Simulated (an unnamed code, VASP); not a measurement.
## W: VASP beside the unnamed code

The input INCAR:

```
SYSTEM = W
  ALGO = Fast
  EDIFF = 1E-7
  ENCUT = 520
  GGA = PS
  ISIF = 2
  ISMEAR = 0
  LASPH = .True.
  LCHARG = .False.
  LREAL = .False.
  LWAVE = .False.
  NBANDS = 36
  NELM = 60
  PREC = Accurate
  SIGMA = 0.15
```

File KPOINTS:

```
k-points
0
Gamma
  18 18 5
  0 0 0
```

File POSCAR:

```
W
1.0
   -1.5973000000      1.5973000000     -1.5973000000
   -1.5973000000     -1.5973000000      1.5973000000
    0.0000000000      6.9195300859      6.9195300859
W
4
Direct
    0.0000000000      0.0000000000      0.8079378123
    0.5000000000      0.5000000000      0.1154196875
    0.0000000000      0.0000000000      0.3462590624
    0.5000000000      0.5000000000      0.5770984374
```

Input for the unnamed code:

```yaml
crystal:
  lattice:
    - [-1.5973, 1.5973, -1.5973]
    - [-1.5973, -1.5973, 1.5973]
    - [0.0, 6.9195300859, 6.9195300859]
  atoms:
    - { symbol: W, position: [0.0, 0.0, 0.8079378123] }
    - { symbol: W, position: [0.5, 0.5, 0.1154196875] }
    - { symbol: W, position: [0.0, 0.0, 0.3462590624] }
    - { symbol: W, position: [0.5, 0.5, 0.5770984374] }
basis:
  ecutwfc: 420
kpoints:
  mp_grid: { grid: [18, 18, 5] }
hamiltonian:
  xc: pbesol
scf:
  occupations: { method: gaussian, width: 0.15 }
output:
  forces: true
  stress: true
  eigenvalues: true
  write_density: true
  write_potential: true
  elf: true
  volumetric_format: npy
```

Alike in both runs: task single point; functional PBEsol; k mesh 18 × 18 × 5; occupations gaussian, width 0.15 eV; no spin polarisation.

|  | VASP | unnamed code |
| --- | --- | --- |
| version | VASP 6.6.1 | unnamed code |
| potentials or method | VASP PAW PBE potentials, release 64 (W_sv) | scalar-relativistic, plane waves, PAW |
| plane-wave cutoff (eV) | 520 | 420 |
| valence electrons in the cell | 56 | 56 |

|  | VASP | unnamed code | unnamed code less VASP |
| --- | --- | --- | --- |
| gap on the k mesh at the Fermi level (eV) | none | none | - |
| pressure (GPa) | -20.3 | -20.6 | -0.35 |
| traceless stress, the component that is largest in VASP (GPa) | -4.20 | -4.13 | +0.066 |
| rms of the force components (eV/Å) | 0.545 | 0.537 | -0.0085 |

VASP's potentials were made for PBE, not for PBEsol. Atom by atom the forces differ by 0.009 eV/Å (rms over components). A gap of «none» marks a metal or a gap that the smearing closes.

Neither program's run includes spin-orbit coupling.

Run times:

|  | VASP | unnamed code |
| --- | --- | --- |
| wall time | not given | 25 s |
| run on | 1 core | 2 threads |
| processor | Intel Xeon 6975P-C (Granite Rapids) | Arm Neoverse V1 |
| launch command | `mpirun -np 1 vasp_std > vasp.out` | `dft run input.yaml --threads 2 --pin off --max-ram 5120MiB --backend cpu --events-out ev --progress --plain --runs-dir out` |

Each run was timed once on a host shared with other jobs, which can slow it. A time includes anything else that the run computed. The unnamed code was a development build. These times show the scale of the cost.
